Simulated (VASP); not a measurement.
# Ta2N (P-3m1) in VASP: relaxation of cell and atoms with PBEsol

Aim: the relaxation of cell and atoms of Ta2N with PBEsol.

Program: VASP 6.6.1. These are calculated values, not measurements. Logs are shortened: lines on timing, memory, paths and dates and some standing lists are left out, and cuts for length are marked.

## Step 1: The cell of the first run

Symmetry: P-3m1, No. 164, trigonal system. The conventional cell has a = 3.113 Å, b = 3.113 Å, c = 4.870 Å, α = 90.00°, β = 90.00°, γ = 120.00°. Ta (site symmetry 3m) has 3 N at 2.18 Å and 12 Ta at 2.99 to 3.11 Å within 3.2 Å. N (site symmetry -3m) has 6 Ta at 2.18 Å within 2.9 Å.

## Step 2: Relaxation of cell and atoms, PBEsol

File INCAR:

```
PREC = Accurate
ENCUT = 600
EDIFF = 1E-7
ISMEAR = 0
SIGMA = 0.1
LREAL = F
LASPH = T
NELM = 120
ALGO = Normal
ISIF = 3
LWAVE = F
LCHARG = F
GGA = PS
IBRION = 2
NSW = 100
EDIFFG = -0.05
GGA_COMPAT = F
NELMIN = 4
```

File KPOINTS:

```
regular mesh
0
Gamma
  6 6 4
```

File POSCAR:

```
Ta2N
1.0
    3.1128615060      0.0000000000      0.0000000000
   -1.5564307530      2.6958171426      0.0000000000
    0.0000000000      0.0000000000      4.8698410000
Ta N
2 1
Direct
    0.6666666700      0.3333333300      0.7452890000
    0.3333333300      0.6666666700      0.2547110000
    0.0000000000      0.0000000000      0.0000000000
```

Potentials or basis: VASP PAW PBE potentials, release 64 (Ta_pv, N).

Launch:

```sh
cat potpaw_PBE.64/Ta_pv/POTCAR potpaw_PBE.64/N/POTCAR > POTCAR
mpirun -np 1 vasp_std > vasp.out
```

OUTCAR:

```text
PREC = Accurate
   ENCUT = 600
   EDIFF = 1E-7
   ISMEAR = 0
   LREAL = F
   LASPH = T
   NELM = 120
   ISIF = 3
   GGA = PS
   IBRION = 2
   NSW = 100
   EDIFFG = -0.05
   NELMIN = 4

 ion  position               nearest neighbor table
   1  0.667  0.333  0.745-   3 2.18   3 2.18   3 2.18   2 2.99   2 2.99   2 2.99   2 3.06   2 3.06
                             2 3.06
   2  0.333  0.667  0.255-   3 2.18   3 2.18   3 2.18   1 2.99   1 2.99   1 2.99   1 3.06   1 3.06
                             1 3.06
   3  0.000  0.000  0.000-   1 2.18   2 2.18   2 2.18   1 2.18   1 2.18   2 2.18

  LATTYP: Found a hexagonal cell.
 ALAT       =     3.1128615060
 C/A-ratio  =     1.5644258476

  Lattice vectors:

 A1 = (   3.1128615060,   0.0000000000,   0.0000000000)
 A2 = (  -1.5564307530,   2.6958171426,   0.0000000000)
 A3 = (   0.0000000000,   0.0000000000,   4.8698410000)

Analysis of symmetry for initial positions (statically):
=====================================================================
 Subroutine PRICEL returns:
 Original cell was already a primitive cell.

 Routine SETGRP: Setting up the symmetry group for a
 hexagonal supercell.

 Subroutine GETGRP returns: Found 12 space group operations
 (whereof 12 operations were pure point group operations)
 out of a pool of 24 trial point group operations.

The static configuration has the point symmetry D_3d.

Analysis of symmetry for dynamics (positions and initial velocities):
=====================================================================
 Subroutine PRICEL returns:
 Original cell was already a primitive cell.

 Routine SETGRP: Setting up the symmetry group for a
 hexagonal supercell.

 Subroutine GETGRP returns: Found 12 space group operations
 (whereof 12 operations were pure point group operations)
 out of a pool of 24 trial point group operations.

The dynamic configuration has the point symmetry D_3d.

 Subroutine INISYM returns: Found 12 space group operations
 (whereof 12 operations are pure point group operations),
 and found     1 'primitive' translations

----------------------------------------------------------------------------------------

                                     Primitive cell

  volume of cell :      40.8663

  direct lattice vectors                    reciprocal lattice vectors
     3.112861506  0.000000000  0.000000000     0.321247829  0.185472520  0.000000000
    -1.556430753  2.695817143  0.000000000     0.000000000  0.370945041  0.000000000
     0.000000000  0.000000000  4.869841000     0.000000000  0.000000000  0.205345513

  length of vectors
     3.112861506  3.112861506  4.869841000     0.370945041  0.370945041  0.205345513

  position of ions in fractional coordinates (direct lattice)
     0.666666670  0.333333330  0.745289000
     0.333333330  0.666666670  0.254711000
     0.000000000  0.000000000  0.000000000

  ion indices of the primitive-cell ions
   primitive index   ion index
                 1           1
                 2           2
                 3           3

----------------------------------------------------------------------------------------

 KPOINTS: regular mesh

Automatic generation of k-mesh.
 Grid dimensions read from file:
 generate k-points for:    6    6    4

 Generating k-lattice:

  Cartesian coordinates                     Fractional coordinates (reciprocal lattice)
     0.053541305  0.030912087  0.000000000     0.166666667  0.000000000  0.000000000
     0.000000000  0.061824173  0.000000000     0.000000000  0.166666667  0.000000000
     0.000000000  0.000000000  0.051336378     0.000000000  0.000000000  0.250000000

  Length of vectors
     0.061824173  0.061824173  0.051336378

  Shift w.r.t. Gamma in fractional coordinates (k-lattice)
     0.000000000  0.000000000  0.000000000

 Subroutine IBZKPT returns following result:
 ===========================================

 Found     24 irreducible k-points:

 Following reciprocal coordinates:
            Coordinates               Weight
  0.000000  0.000000  0.000000      1.000000
  0.166667  0.000000  0.000000      6.000000
  0.333333 -0.000000  0.000000      6.000000
  0.500000  0.000000  0.000000      3.000000
  0.166667  0.166667  0.000000      6.000000
  0.333333  0.166667  0.000000     12.000000
[... 16 lines left out ...]
  0.333333  0.166667  0.500000     12.000000
  0.333333  0.333333  0.500000      2.000000
   k-points           NKPTS =     24   k-points in BZ     NKDIM =     24   number of bands    NBANDS=     17
   number of dos      NEDOS =    301   number of ions     NIONS =      3
   total plane-waves  NPLWV =  31360
   dimension x,y,z NGX =    28 NGY =   28 NGZ =   40
   dimension x,y,z NGXF=    56 NGYF=   56 NGZF=   80
   ions per type =               2   1
   NGX,Y,Z   is equivalent  to a cutoff of  14.95, 14.95, 13.66 a.u.
   NGXF,Y,Z  is equivalent  to a cutoff of  29.91, 29.91, 27.31 a.u.
 SYSTEM =  unknown system
   PREC   = accura    normal or accurate (medium, high low for compatibility)
   ISTART =      0    job   : 0-new  1-cont  2-samecut
   ICHARG =      2    charge: 1-file 2-atom 10-const
   ISPIN  =      1    spin polarized calculation?
   LNONCOLLINEAR =      F non collinear calculations
   LSORBIT =      F    spin-orbit coupling
   LASPH  =      T    aspherical Exc in radial PAW
   ENCUT  =  600.0 eV  44.10 Ry    6.64 a.u.   6.22  6.22  9.73*2*pi/ulx,y,z
   NELM   =    120;   NELMIN=  4; NELMDL= -5     # of ELM steps
   EDIFF  = 0.1E-06   stopping-criterion for ELM
   LREAL  =      F    real-space projection
   EDIFFG = -.5E-01   stopping-criterion for IOM
   NSW    =    100    number of steps for IOM
   IBRION =      2    ionic relax: 0-MD 1-quasi-New 2-CG
   NFREE  =      1    steps in history (QN), initial steepest desc. (CG)
   ISIF   =      3    stress and relaxation
   ISYM   =      2    0-nonsym 1-usesym 2-fastsym
   POTIM  = 0.5000    time-step for ionic-motion
   TEBEG  =    0.0;   TEEND  =   0.0 temperature during run
   PSTRESS=    0.0 pullay stress
   NELECT =      27.0000    total number of electrons
   NUPDOWN=      -1.0000    fix difference up-down
   EMIN   =  10.00;   EMAX   =-10.00  energy-range for DOS
   EFERMI =   0.00;   METHOD = LEGACY
   ISMEAR =     0;   SIGMA  =   0.10  broadening in eV -4-tet -1-fermi 0-gaus
   EFERMI_NEDOS =   21; number of points for ismear=-14 and -15
   IALGO  =     38    algorithm
   IMIX   =      4    mixing-type and parameters
     AMIX     =   0.40;   BMIX     =  1.00
     AMIX_MAG =   1.60;   BMIX_MAG =  1.00
  volume/ion in A,a.u.               =      13.62        91.93
  Fermi-wavevector in a.u.,A,eV,Ry     =   1.425852  2.694469 27.661374  2.033054
  Thomas-Fermi vector in A             =   2.546192
   LORBIT       =      0    0 simple, 1 ext, 2 COOP (PROOUT), +10 PAW based schemes
   GGA     = PS    functional components
   LHFCALC =     F    Hartree Fock is set to
   AEXX    =    0.0000 exact exchange contribution
   IVDW    =     0    specifies the selected vdW correction
   LEPSILON=     F    determine dielectric tensor
   LRPA    =     F    only Hartree local field effects (RPA)
 conjugate gradient relaxation of ions
 non-spin polarized calculation
 Gauss-broadening in eV      SIGMA  =   0.10
  energy-cutoff  :      600.00
  volume of cell :       40.87
 maximum number of plane-waves:      1387
 NGX is ok and might be reduce to    28

--------------------------------------- Ionic step        1  -------------------------------------------

 number of electron      26.9999997 magnetization

 Free energy of the ion-electron system (eV)
  ---------------------------------------------------
  ext. energy  EPLUGINS =         0.00000000
  ---------------------------------------------------
  free energy    TOTEN  =       -36.45585920 eV

  energy without entropy =      -36.45006421  energy(sigma->0) =      -36.45296171

------------------------ aborting loop because EDIFF is reached ----------------------------------------

  FORCE on cell =-STRESS in cart. coord.  units (eV):
  Direction    XX          YY          ZZ          XY          YZ          ZX
  --------------------------------------------------------------------------------------
  -------------------------------------------------------------------------------------
  Total       -2.1928679     -2.1928679     -2.2079005      0.0000000      0.0000000      0.0000000
  in kB      -85.9722009    -85.9722009    -86.5615597      0.0000000      0.0000000      0.0000000
  external PRESSURE =     -86.1686538 kB  Pullay stress =       0.0000000 kB

 VOLUME and BASIS-vectors are now :
 -----------------------------------------------------------------------------
  energy-cutoff  :      600.00
  volume of cell :       40.87
      direct lattice vectors                 reciprocal lattice vectors
     3.112861506  0.000000000  0.000000000     0.321247829  0.185472520  0.000000000
    -1.556430753  2.695817143  0.000000000     0.000000000  0.370945041  0.000000000
     0.000000000  0.000000000  4.869841000     0.000000000  0.000000000  0.205345513
[... 149 lines left out ...]
 POSITION                                       TOTAL-FORCE (eV/Angst)
 -----------------------------------------------------------------------------------
      1.54062      0.88948      3.59860        -0.000000     -0.000000      0.146272
     -0.00000      1.77896      1.22144         0.000000      0.000000     -0.146272
      0.00000      0.00000      0.00000        -0.000000      0.000000      0.000000
 -----------------------------------------------------------------------------------
    total drift:                                0.000000      0.000000      0.000000

  FREE ENERGIE OF THE ION-ELECTRON SYSTEM (eV)
  ---------------------------------------------------
  free  energy   TOTEN  =       -36.4925973442 eV

  energy  without entropy=      -36.4873391737  energy(sigma->0) =      -36.48996826

--------------------------------------- Ionic step        6  -------------------------------------------

 number of electron      26.9999999 magnetization

 Free energy of the ion-electron system (eV)
  ---------------------------------------------------
  ext. energy  EPLUGINS =         0.00000000
  ---------------------------------------------------
  free energy    TOTEN  =       -36.49359475 eV

  energy without entropy =      -36.48871782  energy(sigma->0) =      -36.49115628

 E-fermi :   7.6578     XC(G=0): -13.1232

 val. band max:        7.6392908999   @ k =   0.1667   0.0000   0.2500
 cond. band min:       7.7388114483   @ k =   0.0000   0.3333   0.2500
 fundamental gap:      0.0995205484
 Fermi energy:         7.6578477992

 k-point     1 :       0.0000    0.0000    0.0000
  band No.  band energies     occupation
      1     -28.0812      2.00000
      2     -27.2702      2.00000
      3     -27.2702      2.00000
      4     -27.1323      2.00000
      5     -27.1323      2.00000
      6     -27.0076      2.00000
[... 9 lines left out ...]
     16       7.8122      0.02903
     17       7.9472      0.00004
[... 480 lines left out ...]
 POSITION                                       TOTAL-FORCE (eV/Angst)
 -----------------------------------------------------------------------------------
      1.54246      0.89054      3.60367         0.000000     -0.000000     -0.042190
     -0.00000      1.78108      1.21428        -0.000000      0.000000      0.042190
      3.08493      0.00000      4.81794        -0.000000      0.000000      0.000000
 -----------------------------------------------------------------------------------
    total drift:                               -0.000000      0.000000      0.000000

  FREE ENERGIE OF THE ION-ELECTRON SYSTEM (eV)
  ---------------------------------------------------
  free  energy   TOTEN  =       -36.4935947495 eV

  energy  without entropy=      -36.4887178165  energy(sigma->0) =      -36.49115628

 reached required accuracy - stopping structural energy minimisation
```

Run time: 94 s. Hardware: 1 thread of Intel Xeon 8481C, shared host; peak memory 0.19 GiB.

What came out:

```
Free energy                           : -36.4936 eV
Relaxed volume                        : 13.24 Å³/atom
Relaxed cell                          : a = 3.085 Å, b = 3.085 Å, c = 4.818 Å, α = 90.00°, β = 90.00°, γ = 120.00°
Space group after relaxing (to 0.1 Å) : P-3m1 (No. 164)
Energy gained by relaxing             : 12.6 meV/atom
Ionic steps                           : 6
Pressure after relaxing               : 0.2 GPa
Largest force after relaxing          : 0.042 eV/Å
Band gap on the k mesh                : zero (an odd number of electrons rules out a gap without spin polarisation)
```

Forces on the atoms (eV/Å):
```
Ta   0.000  0.000 -0.042
Ta   0.000  0.000  0.042
N    0.000  0.000  0.000
```

Stress tensor (GPa, compression positive):
```
 0.35  0.00  0.00
 0.00  0.35  0.00
 0.00  0.00 -0.06
```

The path:
```
step  energy change (eV)  largest force (eV/Å)  pressure (GPa)  volume (Å³)
   1              0.0000                0.5030           -8.62        40.87
   2              0.2384                1.1700           29.77        36.68
   3             -0.0367                0.1659           -0.03        39.69
   4             -0.0367                0.1544            0.25        39.65
   5             -0.0367                0.1463            0.44        39.63
   6             -0.0377                0.0422            0.22        39.71
```

Final structure:
```
CELL_PARAMETERS angstrom
3.08493 0.00000 0.00000
-1.54246 2.67163 0.00000
0.00000 0.00000 4.81794
ATOMIC_POSITIONS crystal
Ta 0.66667 0.33333 0.74797
Ta 0.33333 0.66667 0.25203
N 0.00000 0.00000 0.00000
```

Levels at points of the mesh, in eV from the Fermi level:
```
           k point  band 11  band 12  band 13  band 14  band 15  band 16
(0.00, 0.00, 0.00)    -4.98    -0.78    -0.37    -0.37     0.15     0.15
(0.50, 0.00, 0.00)    -4.78    -2.71    -1.45     1.83     1.87     3.68
(0.00, 0.00, 0.50)    -2.90    -2.78    -1.29    -1.29     1.76     1.90
(0.50, 0.00, 0.50)    -3.52    -2.22    -2.19    -0.22     0.74     3.24
```

Caveat: the k points lie up to 0.39 Å⁻¹ apart in the final cell, too coarse for converged energies and pressures of a metal; the PAW data sets were made with another functional, which shifts forces and pressure a little; spin-orbit coupling is left out, which moves the levels of the heavy elements; the relaxation stopped at a loose force limit of 0.05 eV/Å, so its end isn't a converged minimum.

The gap in the log of VASP goes by the Fermi energy; the results here count the filled bands.